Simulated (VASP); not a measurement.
# GaN (P1) in VASP: single point with PBE

Aim: the single point of GaN with PBE.

All numbers are computed with VASP 6.6.1; they aren't measurements. Logs are shortened: lines on timing, memory, paths and dates and some standing lists are left out, and cuts for length are marked.

**1. The cell of the first run**

The typed cell holds 8 atoms: a = 4.594 Å, b = 4.392 Å, c = 4.320 Å, α = 90.29°, β = 92.77°, γ = 91.26°.

**2. Single point, PBE (atoms moved at random and the cell strained at random)**

Contents of INCAR:

```
PREC = Accurate
ENCUT = 520
EDIFF = 1E-6
ISMEAR = 0
SIGMA = 0.05
LREAL = F
LASPH = T
NELM = 100
ALGO = Normal
ISIF = 2
LWAVE = F
LCHARG = F
GGA = PE
NBANDS = 46
```

Contents of KPOINTS:

```
Automatic mesh
0
Gamma
  6 6 6
```

Contents of POSCAR:

```
GaN
1.0
    4.5928821551      0.0496639867      0.1076063776
   -0.0496639867     -4.3919186584      0.0117939877
   -0.1076063776      0.0117939877     -4.3190997835
Ga N
4 4
Direct
    0.0133930769      0.4816930626      0.4993167219
    0.5003605116     -0.0240879832      0.5056317264
    0.4841332451      0.4932495469      0.0103906259
   -0.0081759827      0.0139441727     -0.0010082959
    0.7268220393      0.7657158745      0.7229521161
    0.2540441989      0.2664947245      0.7484897618
    0.2773872869      0.7563659850      0.2503335895
    0.7520356239      0.2466246169      0.2638937542
```

Potentials or basis: VASP PAW PBE potentials, release 64 (Ga_d, N).

Started as:

```console
> cat potpaw_PBE.64/Ga_d/POTCAR potpaw_PBE.64/N/POTCAR > POTCAR
> mpirun -np 1 vasp_std > vasp.out
```

OUTCAR:

```text
PREC = Accurate
   ENCUT = 520
   EDIFF = 1E-6
   ISMEAR = 0
   LREAL = F
   LASPH = T
   NELM = 100
   ISIF = 2
   GGA = PE

 ion  position               nearest neighbor table
   1  0.013  0.482  0.499-   6 1.79   8 1.83   7 2.04   5 2.10
   2  0.500  0.976  0.506-   5 1.67   7 1.74   8 1.98   6 2.04
   3  0.484  0.493  0.010-   6 1.79   7 1.86   8 1.96   5 2.08
   4  0.992  0.014  0.999-   8 1.93   5 1.97   6 1.98   7 2.03
   5  0.727  0.766  0.723-   2 1.67   4 1.97   3 2.08   1 2.10
   6  0.254  0.266  0.748-   3 1.79   1 1.79   4 1.98   2 2.04
   7  0.277  0.756  0.250-   2 1.74   3 1.86   4 2.03   1 2.04
   8  0.752  0.247  0.264-   1 1.83   4 1.93   3 1.96   2 1.98

  LATTYP: Found a triclinic cell.
 ALAT       =     7.6311466050
 B/A-ratio  =     0.5755642648
 C/A-ratio  =     0.5661608083
 COS(alpha) =     0.0051323549
 COS(beta)  =     0.5400459771
 COS(gamma) =     0.5917451601

  Lattice vectors:

 A1 = (  -4.5349397642,  -4.4533766328,   4.2232873936)
 A2 = (  -0.0496639867,  -4.3919186584,   0.0117939877)
 A3 = (   0.1076063776,  -0.0117939877,   4.3190997835)

Analysis of symmetry for initial positions (statically):
=====================================================================
 Subroutine PRICEL returns:
 Original cell was already a primitive cell.

 Routine SETGRP: Setting up the symmetry group for a
 triclinic supercell.

 Subroutine GETGRP returns: Found  1 space group operations
 (whereof  1 operations were pure point group operations)
 out of a pool of  2 trial point group operations.

The static configuration has the point symmetry C_1 .

Analysis of symmetry for dynamics (positions and initial velocities):
=====================================================================
 Subroutine PRICEL returns:
 Original cell was already a primitive cell.

 Routine SETGRP: Setting up the symmetry group for a
 triclinic supercell.

 Subroutine GETGRP returns: Found  1 space group operations
 (whereof  1 operations were pure point group operations)
 out of a pool of  2 trial point group operations.

The dynamic configuration has the point symmetry C_1 .

 Subroutine INISYM returns: Found  1 space group operations
 (whereof  1 operations are pure point group operations),
 and found     1 'primitive' translations

----------------------------------------------------------------------------------------

[... 109 lines left out ...]
   NFREE  =      0    steps in history (QN), initial steepest desc. (CG)
   ISIF   =      2    stress and relaxation
   ISYM   =      2    0-nonsym 1-usesym 2-fastsym
   POTIM  = 0.5000    time-step for ionic-motion
   TEBEG  =    0.0;   TEEND  =   0.0 temperature during run
   PSTRESS=    0.0 pullay stress
   NELECT =      72.0000    total number of electrons
   NUPDOWN=      -1.0000    fix difference up-down
   EMIN   =  10.00;   EMAX   =-10.00  energy-range for DOS
   EFERMI =   0.00;   METHOD = LEGACY
   ISMEAR =     0;   SIGMA  =   0.05  broadening in eV -4-tet -1-fermi 0-gaus
   EFERMI_NEDOS =   21; number of points for ismear=-14 and -15
   IALGO  =     38    algorithm
   IMIX   =      4    mixing-type and parameters
     AMIX     =   0.40;   BMIX     =  1.00
     AMIX_MAG =   1.60;   BMIX_MAG =  1.00
  volume/ion in A,a.u.               =      10.88        73.44
  Fermi-wavevector in a.u.,A,eV,Ry     =   1.536662  2.903869 32.127829  2.361329
  Thomas-Fermi vector in A             =   2.643279
   LORBIT       =      0    0 simple, 1 ext, 2 COOP (PROOUT), +10 PAW based schemes
   GGA     = PE    functional components
   LHFCALC =     F    Hartree Fock is set to
   AEXX    =    0.0000 exact exchange contribution
   IVDW    =     0    specifies the selected vdW correction
   LEPSILON=     F    determine dielectric tensor
   LRPA    =     F    only Hartree local field effects (RPA)
 non-spin polarized calculation
 Gauss-broadening in eV      SIGMA  =   0.05
  energy-cutoff  :      520.00
  volume of cell :       87.06
 maximum number of plane-waves:      2366
 NGX is ok and might be reduce to    36
   NGX = 17   NGY = 17   NGZ = 17

 number of electron      72.0000019 magnetization

 Free energy of the ion-electron system (eV)
  ---------------------------------------------------
  ext. energy  EPLUGINS =         0.00000000
  ---------------------------------------------------
  free energy    TOTEN  =       -46.39148299 eV

  energy without entropy =      -46.39148299  energy(sigma->0) =      -46.39148299

 E-fermi :   6.2424     XC(G=0): -11.9286

 val. band max:        6.0085972200   @ k =   0.0000   0.0000   0.0000
 cond. band min:       7.7898346296   @ k =   0.0000   0.0000   0.0000
 fundamental gap:      1.7812374096
 Fermi energy:         6.2423506812

 k-point     1 :       0.0000    0.0000    0.0000
  band No.  band energies     occupation
      1     -10.7532      2.00000
      2      -9.5829      2.00000
      3      -9.4332      2.00000
      4      -9.3267      2.00000
      5      -7.8162      2.00000
      6      -7.7280      2.00000
[... 1165 lines left out ...]
     45      15.2757      0.00000
     46      16.0540      0.00000

 [... further k-points ...]

------------------------ aborting loop because EDIFF is reached ----------------------------------------

  FORCE on cell =-STRESS in cart. coord.  units (eV):
  Direction    XX          YY          ZZ          XY          YZ          ZX
  --------------------------------------------------------------------------------------
  -------------------------------------------------------------------------------------
  Total       10.6843533     12.9712250     15.4191186     -0.3971724      0.9883978    -11.4435588
  in kB      196.6239987    238.7092660    283.7578167     -7.3091575     18.1894696   -210.5956461
  external PRESSURE =     239.6970271 kB  Pullay stress =       0.0000000 kB

 VOLUME and BASIS-vectors are now :
 -----------------------------------------------------------------------------
  energy-cutoff  :      520.00
  volume of cell :       87.06
      direct lattice vectors                 reciprocal lattice vectors
     4.592882155  0.049663987  0.107606378     0.217882346 -0.002478417 -0.005435105
    -0.049663987 -4.391918658  0.011793988     0.002478417 -0.227720782 -0.000683575
    -0.107606378  0.011793988 -4.319099783     0.005435105 -0.000683575 -0.231667006

 POSITION                                       TOTAL-FORCE (eV/Angst)
 -----------------------------------------------------------------------------------
     -0.01614     -2.10900     -2.14948        -1.210124     -2.988270      0.440595
      2.19522     -4.25531     -2.11852        -1.485467     -5.425306      1.083881
      2.19795     -2.14215      0.01304         2.738713     -1.054261     -0.073577
      4.44714     -0.00020     -4.20785         0.164147      1.060147      0.208919
      3.22239     -3.31834     -3.03526         4.966027      4.170727     -4.633203
      1.07302     -1.14898     -3.20232        -0.242199      2.837378     -0.138640
      1.20951     -3.30517     -1.04245        -4.273264      1.190677      1.783896
      3.41337     -1.04269     -1.05595        -0.657833      0.208908      1.328128
 -----------------------------------------------------------------------------------
    total drift:                               -0.000184      0.000731     -0.000682

  FREE ENERGIE OF THE ION-ELECTRON SYSTEM (eV)
  ---------------------------------------------------
  free  energy   TOTEN  =       -46.3914829907 eV

  energy  without entropy=      -46.3914829907  energy(sigma->0) =      -46.39148299
```

Run time: 7.1 min. Hardware: 1 thread of Intel Xeon 6975P-C, shared host; peak memory 0.42 GiB.

Results:

* Free energy: -46.3915 eV
* Pressure: 24.0 GPa
* Largest force: 7.970 eV/Å
* Band gap on the k mesh: 1.78 eV, direct

Forces on the atoms (eV/Å):
```
Ga  -1.210 -2.988  0.441
Ga  -1.485 -5.425  1.084
Ga   2.739 -1.054 -0.074
Ga   0.164  1.060  0.209
N    4.966  4.171 -4.633
N   -0.242  2.837 -0.139
N   -4.273  1.191  1.784
N   -0.658  0.209  1.328
```

Stress tensor (GPa, compression positive):
```
 19.66  -0.73 -21.06
 -0.73  23.87   1.82
-21.06   1.82  28.38
```

Caveat: the cell differs from its parent crystal (atoms moved at random and the cell strained at random); forces of over 1 eV/Å act on the atoms, so gaps and moduli don't describe the material at rest.
